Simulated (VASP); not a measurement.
A run of VASP 6.6.1 is set up as follows.

File INCAR:

```
ALGO = Normal ; EDIFF = 1E-6
ENCUT = 520 ; GGA = PS
ISIF = 2 ; ISMEAR = 0
LASPH = True ; LCHARG = False
LREAL = False ; LWAVE = False
NBANDS = 26 ; NELM = 80
PREC = Accurate ; SIGMA = 0.05
```

KPOINTS

```
k-points
0
Gamma
  6 6 10
```

The input POSCAR:

```
BN
1.0
    4.3323000000      0.0000000000      0.0000000000
    0.0000000000      4.3323000000      0.0000000000
    0.0000000000      0.0000000000      2.3858000000
B N
4 4
Direct
    0.1741337327      0.8258662673      0.5000000000
    0.3258662673      0.3258662673      0.0000000000
    0.6741337327      0.6741337327      0.0000000000
    0.8258662673      0.1741337327      0.5000000000
    0.8123909516      0.8123909516      0.5000000000
    0.3123909516      0.6876090484      0.0000000000
    0.6876090484      0.3123909516      0.0000000000
    0.1876090484      0.1876090484      0.5000000000
```

Potentials or basis: VASP PAW PBE potentials, release 64 (B, N).

Command:

```bash
$ cat potpaw_PBE.64/B/POTCAR potpaw_PBE.64/N/POTCAR > POTCAR
$ mpirun -np 1 vasp_std > vasp.out
```

Estimate the pressure.

43.6 GPa.

Predict the largest force.

0.531 eV/Å.

Forces in eV/Å, atoms in the order of the input:
```
B   -0.347  0.347  0.000
B    0.347  0.347  0.000
B   -0.347 -0.347  0.000
B    0.347 -0.347  0.000
N    0.375  0.375  0.000
N    0.375 -0.375  0.000
N   -0.375  0.375  0.000
N   -0.375 -0.375  0.000
```

Caveat: the stress differs along the axes, from 25 to 81 GPa; the PAW data sets were made with another functional, which shifts forces and pressure a little.

Timing: the PBEsol single point behind this (8 atoms in its input) took 60 s of wall time on one MPI rank of Intel Xeon Platinum 8375C (Ice Lake). The host was shared, so the time is rough.
